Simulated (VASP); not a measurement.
# SnC4 (F-43m) in VASP: notebook

SnC4 is run at these levels: PBE; tasks: single point, relaxation of cell and atoms.

Everything below comes from runs of VASP 6.6.1. Logs are shortened: lines on timing, memory, paths and dates and some standing lists are left out, and cuts for length are marked.

### Step 1. The cell of the first run

Symmetry: F-43m, No. 216, cubic system. Conventional cell: a = 6.192 Å, b = 6.192 Å, c = 6.192 Å, α = 90.00°, β = 90.00°, γ = 90.00°. Within 3.5 Å of Sn (site symmetry -43m) lie 12 C at 2.66 Å. Within 2.1 Å of C (site symmetry 3m) lie 3 C at 1.57 Å.

The cell was generated, and may not be a known phase.

### Step 2. Single point, PBE

INCAR

```
ALGO = Normal
EDIFF = 1E-6
ENCUT = 600
GGA = PE
GGA_COMPAT = False
ISIF = 2
ISMEAR = 0
LASPH = True
LCHARG = False
LREAL = False
LWAVE = False
NBANDS = 23
NELM = 120
PREC = Accurate
SIGMA = 0.2
```

KPOINTS

```
k-points
0
Gamma
  4 4 4
```

POSCAR

```
SnC4
1.0
    0.0000000000      3.0958177845      3.0958177845
    3.0958177845      0.0000000000      3.0958177845
    3.0958177845      3.0958177845      0.0000000000
Sn C
1 4
Direct
    0.5000000000      0.5000000000      0.5000000000
    0.9106107544      0.9106107544      0.9106107544
    0.9106107544      0.9106107544      0.2681677369
    0.9106107544      0.2681677369      0.9106107544
    0.2681677369      0.9106107544      0.9106107544
```

Potentials or basis: VASP PAW PBE potentials, release 64 (Sn_d, C).

Started as:

```
cat potpaw_PBE.64/Sn_d/POTCAR potpaw_PBE.64/C/POTCAR > POTCAR
mpirun -np 1 vasp_std > vasp.out
```

OUTCAR:

```text
EDIFF = 1E-6
   ENCUT = 600
   GGA = PE
   ISIF = 2
   ISMEAR = 0
   LASPH = True
   LREAL = False
   NELM = 120
   PREC = Accurate

 ion  position               nearest neighbor table
   1  0.500  0.500  0.500-   4 2.66   5 2.66   3 2.66   3 2.66   5 2.66   4 2.66   2 2.66   2 2.66
                             2 2.66   3 2.66   4 2.66   5 2.66
   2  0.911  0.911  0.911-   3 1.57   4 1.57   5 1.57   1 2.66   1 2.66   1 2.66
   3  0.911  0.911  0.268-   2 1.57   4 1.57   5 1.57   1 2.66   1 2.66   1 2.66
   4  0.911  0.268  0.911-   2 1.57   3 1.57   5 1.57   1 2.66   1 2.66   1 2.66
   5  0.268  0.911  0.911-   2 1.57   3 1.57   4 1.57   1 2.66   1 2.66   1 2.66

  LATTYP: Found a face centered cubic cell.
 ALAT       =     6.1916355690

  Lattice vectors:

 A1 = (   0.0000000000,   3.0958177845,   3.0958177845)
 A2 = (   3.0958177845,   0.0000000000,   3.0958177845)
 A3 = (   3.0958177845,   3.0958177845,   0.0000000000)

Analysis of symmetry for initial positions (statically):
=====================================================================
 Subroutine PRICEL returns:
 Original cell was already a primitive cell.

 Routine SETGRP: Setting up the symmetry group for a
 face centered cubic supercell.

 Subroutine GETGRP returns: Found 24 space group operations
 (whereof 24 operations were pure point group operations)
 out of a pool of 48 trial point group operations.

The static configuration has the point symmetry T_d .

Analysis of symmetry for dynamics (positions and initial velocities):
=====================================================================
 Subroutine PRICEL returns:
 Original cell was already a primitive cell.

 Routine SETGRP: Setting up the symmetry group for a
 face centered cubic supercell.

 Subroutine GETGRP returns: Found 24 space group operations
 (whereof 24 operations were pure point group operations)
 out of a pool of 48 trial point group operations.

The dynamic configuration has the point symmetry T_d .

 Subroutine INISYM returns: Found 24 space group operations
 (whereof 24 operations are pure point group operations),
 and found     1 'primitive' translations

----------------------------------------------------------------------------------------

                                     Primitive cell

  volume of cell :      59.3412

  direct lattice vectors                    reciprocal lattice vectors
     0.000000000  3.095817784  3.095817784    -0.161508214  0.161508214  0.161508214
[... 76 lines left out ...]
   LREAL  =      F    real-space projection
   EDIFFG = 0.1E-04   stopping-criterion for IOM
   NSW    =      0    number of steps for IOM
   IBRION =     -1    ionic relax: 0-MD 1-quasi-New 2-CG
   NFREE  =      0    steps in history (QN), initial steepest desc. (CG)
   ISIF   =      2    stress and relaxation
   ISYM   =      2    0-nonsym 1-usesym 2-fastsym
   POTIM  = 0.5000    time-step for ionic-motion
   TEBEG  =    0.0;   TEEND  =   0.0 temperature during run
   PSTRESS=    0.0 pullay stress
   NELECT =      30.0000    total number of electrons
   NUPDOWN=      -1.0000    fix difference up-down
   EMIN   =  10.00;   EMAX   =-10.00  energy-range for DOS
   EFERMI =   0.00;   METHOD = LEGACY
   ISMEAR =     0;   SIGMA  =   0.20  broadening in eV -4-tet -1-fermi 0-gaus
   EFERMI_NEDOS =   21; number of points for ismear=-14 and -15
   IALGO  =     38    algorithm
   IMIX   =      4    mixing-type and parameters
     AMIX     =   0.40;   BMIX     =  1.00
     AMIX_MAG =   1.60;   BMIX_MAG =  1.00
  volume/ion in A,a.u.               =      11.87        80.09
  Fermi-wavevector in a.u.,A,eV,Ry     =   1.304157  2.464499 23.141134  1.700825
  Thomas-Fermi vector in A             =   2.435111
   LORBIT       =      0    0 simple, 1 ext, 2 COOP (PROOUT), +10 PAW based schemes
   GGA     = PE    functional components
   LHFCALC =     F    Hartree Fock is set to
   AEXX    =    0.0000 exact exchange contribution
   IVDW    =     0    specifies the selected vdW correction
   LEPSILON=     F    determine dielectric tensor
   LRPA    =     F    only Hartree local field effects (RPA)
 non-spin polarized calculation
 Gauss-broadening in eV      SIGMA  =   0.20
  energy-cutoff  :      600.00
  volume of cell :       59.34
 maximum number of plane-waves:      2006
 NGX is ok and might be reduce to    36

 number of electron      29.9999999 magnetization

 Free energy of the ion-electron system (eV)
  ---------------------------------------------------
  ext. energy  EPLUGINS =         0.00000000
  ---------------------------------------------------
  free energy    TOTEN  =       -28.98350312 eV

  energy without entropy =      -28.89418228  energy(sigma->0) =      -28.93884270

 E-fermi :   5.9168     XC(G=0): -10.7771

 val. band max:        5.8878384228   @ k =   0.5000   0.5000   0.0000
 cond. band min:       6.0924485034   @ k =   0.5000   0.2500   0.0000
 fundamental gap:      0.2046100805
 Fermi energy:         5.9167694725

 k-point     1 :       0.0000    0.0000    0.0000
  band No.  band energies     occupation
      1     -15.6396      2.00000
      2     -15.6396      2.00000
      3     -15.6273      2.00000
      4     -15.6273      2.00000
      5     -15.6273      2.00000
      6     -14.0081      2.00000
[... 197 lines left out ...]
     22      15.1015      0.00000
     23      15.7364      0.00000

------------------------ aborting loop because EDIFF is reached ----------------------------------------

  FORCE on cell =-STRESS in cart. coord.  units (eV):
  Direction    XX          YY          ZZ          XY          YZ          ZX
  --------------------------------------------------------------------------------------
  -------------------------------------------------------------------------------------
  Total       -0.0839709     -0.0839709     -0.0839709     -0.0000000     -0.0000000      0.0000000
  in kB       -2.2671643     -2.2671643     -2.2671643     -0.0000000     -0.0000000      0.0000000
  external PRESSURE =      -2.2671643 kB  Pullay stress =       0.0000000 kB

 VOLUME and BASIS-vectors are now :
 -----------------------------------------------------------------------------
  energy-cutoff  :      600.00
  volume of cell :       59.34
      direct lattice vectors                 reciprocal lattice vectors
     0.000000000  3.095817784  3.095817784    -0.161508214  0.161508214  0.161508214
     3.095817784  0.000000000  3.095817784     0.161508214 -0.161508214  0.161508214
     3.095817784  3.095817784  0.000000000     0.161508214  0.161508214 -0.161508214

 POSITION                                       TOTAL-FORCE (eV/Angst)
 -----------------------------------------------------------------------------------
      3.09582      3.09582      3.09582         0.000000      0.000000      0.000000
      5.63817      5.63817      5.63817        -0.111505     -0.111505     -0.111505
      3.64928      3.64928      5.63817         0.111505      0.111505     -0.111505
      3.64928      5.63817      3.64928         0.111505     -0.111505      0.111505
      5.63817      3.64928      3.64928        -0.111505      0.111505      0.111505
 -----------------------------------------------------------------------------------
    total drift:                               -0.000000     -0.000000     -0.000000

  FREE ENERGIE OF THE ION-ELECTRON SYSTEM (eV)
  ---------------------------------------------------
  free  energy   TOTEN  =       -28.9835031229 eV

  energy  without entropy=      -28.8941822759  energy(sigma->0) =      -28.93884270
```

OSZICAR:

```text
N       E                     dE             d eps       ncg     rms          rms(c)
DAV:   1     0.249459795935E+03    0.24946E+03   -0.15626E+04   382   0.181E+03
DAV:   2     0.978519656631E+00   -0.24848E+03   -0.23214E+03   389   0.485E+02
DAV:   3    -0.309693553660E+02   -0.31948E+02   -0.30799E+02   453   0.130E+02
DAV:   4    -0.324522328410E+02   -0.14829E+01   -0.14720E+01   474   0.280E+01
DAV:   5    -0.324999400310E+02   -0.47707E-01   -0.47691E-01   474   0.515E+00    0.887E+00
DAV:   6    -0.290320044752E+02    0.34679E+01   -0.91483E+00   569   0.235E+01    0.339E+00
DAV:   7    -0.289916922044E+02    0.40312E-01   -0.83965E-01   438   0.530E+00    0.180E+00
DAV:   8    -0.289810506140E+02    0.10642E-01   -0.70769E-02   493   0.274E+00    0.528E-01
DAV:   9    -0.289826751348E+02   -0.16245E-02   -0.12977E-02   486   0.833E-01    0.160E-01
DAV:  10    -0.289835332642E+02   -0.85813E-03   -0.34865E-03   439   0.346E-01    0.811E-02
DAV:  11    -0.289833825720E+02    0.15069E-03   -0.45889E-04   431   0.123E-01    0.476E-02
DAV:  12    -0.289835070395E+02   -0.12447E-03   -0.27540E-04   417   0.779E-02    0.203E-02
DAV:  13    -0.289835018167E+02    0.52228E-05   -0.35480E-05   459   0.312E-02    0.425E-03
DAV:  14    -0.289835031707E+02   -0.13540E-05   -0.46075E-06   438   0.160E-02    0.121E-03
DAV:  15    -0.289835031229E+02    0.47790E-07   -0.24180E-07   338   0.414E-03
   1 F= -.28983503E+02 E0= -.28938843E+02  d E =-.893208E-01
```

stdout:

```text
POSCAR found type information on POSCAR SnC
 POSCAR found :  2 types and       5 ions
 scaLAPACK will be used
 LDA part: xc-table for (Slater+PW92), standard interpolation
 POSCAR, INCAR and KPOINTS ok, starting setup
 FFT: planning ... GRIDC
 FFT: planning ... GRID_SOFT
 FFT: planning ... GRID
 WAVECAR not read
 entering main loop
```

Wall time 18 s (1 thread of Intel Xeon (Emerald Rapids), shared host); peak memory 0.21 GiB.

Results:

| Quantity | Value |
| --- | --- |
| Free energy | -28.9835 eV |
| Pressure | -0.2 GPa |
| Largest force | 0.193 eV/Å |
| Band gap on the k mesh | zero (bands 15 and 16 overlap by 0.80 eV) |

Forces on the atoms (eV/Å):
```
Sn   0.000  0.000  0.000
C   -0.112 -0.112 -0.112
C    0.112  0.112 -0.112
C    0.112 -0.112  0.112
C   -0.112  0.112  0.112
```

Caveat: the k points lie up to 0.44 Å⁻¹ apart, too coarse for converged energies and pressures of a metal; semilocal functionals underestimate gaps, and a narrow one can read as zero; spin-orbit coupling is left out, which moves the levels of the heavy elements.

### Step 3. Relaxation of cell and atoms, PBE

This run uses another cell than the first one, of 17.90 Å³/atom.

INCAR

```
  PREC = Accurate
  ENCUT = 600
  EDIFF = 1E-7
  ISMEAR = 0
  SIGMA = 0.2
  LREAL = F
  LASPH = T
  NELM = 120
  ALGO = Normal
  ISIF = 3
  LWAVE = F
  LCHARG = F
  GGA = PE
  IBRION = 2
  NSW = 36
  EDIFFG = -0.08
  GGA_COMPAT = F
  NELMIN = 4
```

KPOINTS

```
Automatic mesh
0
Gamma
  4 4 4
```

POSCAR

```
SnC4
1.0
    0.0000000000      3.5505094900      3.5505094900
    3.5505094900      0.0000000000      3.5505094900
    3.5505094900      3.5505094900      0.0000000000
Sn C
1 4
Direct
    0.5000000000      0.5000000000      0.5000000000
    0.9109934900      0.9109934900      0.9109934900
    0.9109934900      0.9109934900      0.2670195400
    0.9109934900      0.2670195400      0.9109934900
    0.2670195400      0.9109934900      0.9109934900
```

Potentials or basis: VASP PAW PBE potentials, release 64 (Sn_d, C).

Started as:

```
cat potpaw_PBE.64/Sn_d/POTCAR potpaw_PBE.64/C/POTCAR > POTCAR
mpirun -np 1 vasp_std > vasp.out
```

OUTCAR:

```text
PREC = Accurate
   ENCUT = 600
   EDIFF = 1E-7
   ISMEAR = 0
   LREAL = F
   LASPH = T
   NELM = 120
   ISIF = 3
   GGA = PE
   IBRION = 2
   NSW = 36
   EDIFFG = -0.08
   NELMIN = 4

 ion  position               nearest neighbor table
   1  0.500  0.500  0.500-
   2  0.911  0.911  0.911-   3 1.79   4 1.79   5 1.79
   3  0.911  0.911  0.267-   2 1.79   4 1.79   5 1.79
   4  0.911  0.267  0.911-   2 1.79   3 1.79   5 1.79
   5  0.267  0.911  0.911-   2 1.79   3 1.79   4 1.79

  LATTYP: Found a face centered cubic cell.
 ALAT       =     7.1010189800

  Lattice vectors:

 A1 = (   0.0000000000,   3.5505094900,   3.5505094900)
 A2 = (   3.5505094900,   0.0000000000,   3.5505094900)
 A3 = (   3.5505094900,   3.5505094900,   0.0000000000)

Analysis of symmetry for initial positions (statically):
=====================================================================
 Subroutine PRICEL returns:
 Original cell was already a primitive cell.

 Routine SETGRP: Setting up the symmetry group for a
 face centered cubic supercell.

 Subroutine GETGRP returns: Found 24 space group operations
 (whereof 24 operations were pure point group operations)
 out of a pool of 48 trial point group operations.

The static configuration has the point symmetry T_d .

Analysis of symmetry for dynamics (positions and initial velocities):
=====================================================================
 Subroutine PRICEL returns:
 Original cell was already a primitive cell.

 Routine SETGRP: Setting up the symmetry group for a
 face centered cubic supercell.

 Subroutine GETGRP returns: Found 24 space group operations
 (whereof 24 operations were pure point group operations)
 out of a pool of 48 trial point group operations.

The dynamic configuration has the point symmetry T_d .

 Subroutine INISYM returns: Found 24 space group operations
 (whereof 24 operations are pure point group operations),
 and found     1 'primitive' translations

----------------------------------------------------------------------------------------

[... 82 lines left out ...]
   LREAL  =      F    real-space projection
   EDIFFG = -.8E-01   stopping-criterion for IOM
   NSW    =     36    number of steps for IOM
   IBRION =      2    ionic relax: 0-MD 1-quasi-New 2-CG
   NFREE  =      1    steps in history (QN), initial steepest desc. (CG)
   ISIF   =      3    stress and relaxation
   ISYM   =      2    0-nonsym 1-usesym 2-fastsym
   POTIM  = 0.5000    time-step for ionic-motion
   TEBEG  =    0.0;   TEEND  =   0.0 temperature during run
   PSTRESS=    0.0 pullay stress
   NELECT =      30.0000    total number of electrons
   NUPDOWN=      -1.0000    fix difference up-down
   EMIN   =  10.00;   EMAX   =-10.00  energy-range for DOS
   EFERMI =   0.00;   METHOD = LEGACY
   ISMEAR =     0;   SIGMA  =   0.20  broadening in eV -4-tet -1-fermi 0-gaus
   EFERMI_NEDOS =   21; number of points for ismear=-14 and -15
   IALGO  =     38    algorithm
   IMIX   =      4    mixing-type and parameters
     AMIX     =   0.40;   BMIX     =  1.00
     AMIX_MAG =   1.60;   BMIX_MAG =  1.00
  volume/ion in A,a.u.               =      17.90       120.82
  Fermi-wavevector in a.u.,A,eV,Ry     =   1.137142  2.148886 17.593573  1.293091
  Thomas-Fermi vector in A             =   2.273847
   LORBIT       =      0    0 simple, 1 ext, 2 COOP (PROOUT), +10 PAW based schemes
   GGA     = PE    functional components
   LHFCALC =     F    Hartree Fock is set to
   AEXX    =    0.0000 exact exchange contribution
   IVDW    =     0    specifies the selected vdW correction
   LEPSILON=     F    determine dielectric tensor
   LRPA    =     F    only Hartree local field effects (RPA)
 conjugate gradient relaxation of ions
 non-spin polarized calculation
 Gauss-broadening in eV      SIGMA  =   0.20
  energy-cutoff  :      600.00
  volume of cell :       89.52
 maximum number of plane-waves:      3002
   NGX = 21   NGY = 21   NGZ = 21

--------------------------------------- Ionic step        1  -------------------------------------------

 number of electron      30.0000004 magnetization

 Free energy of the ion-electron system (eV)
  ---------------------------------------------------
  ext. energy  EPLUGINS =         0.00000000
  ---------------------------------------------------
  free energy    TOTEN  =       -26.56913665 eV

  energy without entropy =      -26.44997802  energy(sigma->0) =      -26.50955733

 E-fermi :   1.7695     XC(G=0):  -8.9384

 val. band max:        1.7589973491   @ k =   0.5000   0.2500   0.0000
 cond. band min:       1.8036763564   @ k =   0.5000   0.5000   0.0000
 fundamental gap:      0.0446790072
 Fermi energy:         1.7695413269
[... 458 lines left out ...]
      6     -15.4494      2.00000
[... 11 lines left out ...]
     18       8.2406      0.00000
     19       8.8499      0.00000

[... ionic steps 4 to 9 ...]

--------------------------------------- Ionic step       10  -------------------------------------------

 number of electron      30.0000003 magnetization

------------------------ aborting loop because EDIFF is reached ----------------------------------------
[... 73 lines left out ...]
--------------------------------------- Ionic step       12  -------------------------------------------

 number of electron      30.0000001 magnetization

 Free energy of the ion-electron system (eV)
  ---------------------------------------------------
  ext. energy  EPLUGINS =         0.00000000
  ---------------------------------------------------
  free energy    TOTEN  =       -29.01621110 eV

  energy without entropy =      -28.94099472  energy(sigma->0) =      -28.97860291

 E-fermi :   6.1138     XC(G=0): -10.8576

 val. band max:        6.0800372464   @ k =   0.5000   0.5000   0.0000
 cond. band min:       6.3232081360   @ k =   0.5000   0.2500   0.0000
 fundamental gap:      0.2431708896
 Fermi energy:         6.1137761913
[... 206 lines left out ...]
  FREE ENERGIE OF THE ION-ELECTRON SYSTEM (eV)
  ---------------------------------------------------
  free  energy   TOTEN  =       -29.0162111005 eV

  energy  without entropy=      -28.9409947230  energy(sigma->0) =      -28.97860291

 reached required accuracy - stopping structural energy minimisation
```

It took 3.6 min on 1 thread of Intel Xeon 8481C, shared host; peak memory 0.25 GiB.

What came out:

- Free energy: -29.0162 eV
- Relaxed volume: 11.70 Å³/atom
- Relaxed cell: a = 4.358 Å, b = 4.358 Å, c = 4.358 Å, α = 60.00°, β = 60.00°, γ = 60.00°
- Space group after relaxing (to 0.1 Å): F-43m (No. 216)
- Energy gained by relaxing: 489.4 meV/atom
- Ionic steps: 12
- Pressure after relaxing: 0.0 GPa
- Largest force after relaxing: 0.022 eV/Å
- Band gap on the k mesh: zero (bands 15 and 16 overlap by 0.77 eV)

Forces on the atoms (eV/Å):
```
Sn   0.000  0.000  0.000
C    0.013  0.013  0.013
C   -0.013 -0.013  0.013
C   -0.013  0.013 -0.013
C    0.013 -0.013 -0.013
```

Step by step:
| step | energy change (eV) | largest force (eV/Å) | pressure (GPa) | volume (Å³) |
| --- | --- | --- | --- | --- |
| 1 | 0.0000 | 3.6173 | -19.06 | 89.52 |
| 2 | 0.4909 | 13.3461 | 33.04 | 64.66 |
| 3 | -1.9825 | 0.5003 | -5.34 | 75.00 |
| 4 | -1.9871 | 0.7060 | -4.67 | 74.67 |
| 5 | -1.9884 | 0.8860 | -4.08 | 74.39 |
| 6 | -2.1906 | 0.4444 | -4.24 | 69.71 |
| 7 | -2.4082 | 0.8525 | -0.35 | 56.91 |
| 8 | -2.4243 | 0.1806 | -2.89 | 61.33 |
| 9 | -2.4365 | 0.3657 | -2.30 | 59.84 |
| 10 | -2.4373 | 0.4114 | -2.14 | 59.51 |
| 11 | -2.3799 | 1.1391 | 6.41 | 56.02 |
| 12 | -2.4471 | 0.0218 | -0.01 | 58.51 |

Final structure:
```cif
data_structure
_symmetry_space_group_name_H-M 'P 1'
_symmetry_Int_Tables_number 1
_cell_length_a 4.3575
_cell_length_b 4.3575
_cell_length_c 4.3575
_cell_angle_alpha 60.000
_cell_angle_beta 60.000
_cell_angle_gamma 60.000
_cell_volume 58.51
loop_
_atom_site_label
_atom_site_type_symbol
_atom_site_fract_x
_atom_site_fract_y
_atom_site_fract_z
_atom_site_occupancy
Sn1 Sn 0.50000 0.50000 0.50000 1
C1 C 0.90987 0.90987 0.90987 1
C2 C 0.90987 0.90987 0.27038 1
C3 C 0.90987 0.27038 0.90987 1
C4 C 0.27038 0.90987 0.90987 1
```

Levels at points of the mesh, in eV from the Fermi level:
```tsv
k point	band 12	band 13	band 14	band 15	band 16	band 17	band 18	band 19
(0.00, 0.00, 0.00)	-1.91	-1.91	-1.76	-1.76	0.28	3.49	3.49	3.49
(0.50, 0.00, 0.00)	-3.45	-2.82	-0.97	-0.35	-0.35	4.66	5.40	5.40
(0.50, 0.50, 0.00)	-2.09	-0.88	-0.03	-0.03	2.25	3.02	3.22	3.22
```

Caveat: the k points lie up to 0.44 Å⁻¹ apart in the final cell, too coarse for converged energies and pressures of a metal; the volume moved by over 15 % at a fixed basis, so the end points are rough; semilocal functionals underestimate gaps, and a narrow one can read as zero; spin-orbit coupling is left out, which moves the levels of the heavy elements.

The gap in the log of VASP goes by the Fermi energy; the results here count the filled bands.